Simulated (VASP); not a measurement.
Write the native input for VASP 6.6.1 that does the following.

```yaml
Task: single point
Functional: revPBE
Dispersion: D3(BJ)
Potentials_or_basis: VASP PAW PBE potentials, release 64 (Sb)
Cutoff: 400 eV
k_mesh: 6 × 6 × 1
Occupations: gaussian, width 0.04 eV
Spin: no spin polarisation
Dipole_correction: yes
Further_INCAR_settings: ALGO = Normal; EDIFF = 1e-06; NBANDS = 24; NELMDL = -8
```

The structure of Sb lies in POSCAR:

```
Sb
1.0
    7.1245206884      0.0000000000      0.0000000000
   -3.5622603442      6.1700159059      0.0000000000
    0.0000000000      0.0000000000     22.7300000000
Sb
6
Direct
    0.6666670000      0.6666670000      0.5953169895
    0.3372313933      0.9954806978      0.5951449050
    1.0085460040      0.3356102139      0.5950956751
    0.3380728195      0.3292693554      0.6677224564
    1.0004072147      0.6649660104      0.6673501670
    0.6739599780      1.0035183927      0.6676974056
```

The input as run:

INCAR

```
SYSTEM = Sb
PREC = Accurate ; ENCUT = 400
EDIFF = 1E-6 ; ISMEAR = 0
SIGMA = 0.04 ; LREAL = .False.
LASPH = .True. ; NELM = 120
ALGO = Normal ; ISIF = 2
LWAVE = .False. ; LCHARG = .False.
LDIPOL = .True. ; IDIPOL = 3
DIPOL = 0.5 0.5 0.631 ; GGA = RE
IVDW = 12 ; NBANDS = 24
GGA_COMPAT = .False. ; NELMDL = -8
```

KPOINTS

```
regular mesh
0
Gamma
  6 6 1
  0 0 0
```

Potentials or basis: VASP PAW PBE potentials, release 64 (Sb).

Command:

```console
$ cat potpaw_PBE.64/Sb/POTCAR > POTCAR
$ mpirun -np 1 vasp_std > vasp.out
```

It gave:

```yaml
Largest_force: 0.090 eV/Å
Band_gap_on_the_k_mesh: 1.30 eV
Dispersion_energy_per_atom: -0.449 eV
```

Caveat: the PAW data sets were made with another functional, which shifts forces and pressure a little; spin-orbit coupling is left out, which moves the levels of the heavy elements.

It took 15 min on 1 thread of Oxide Virtual Turin-like Processor, on a shared host, peak memory 0.73 GiB.
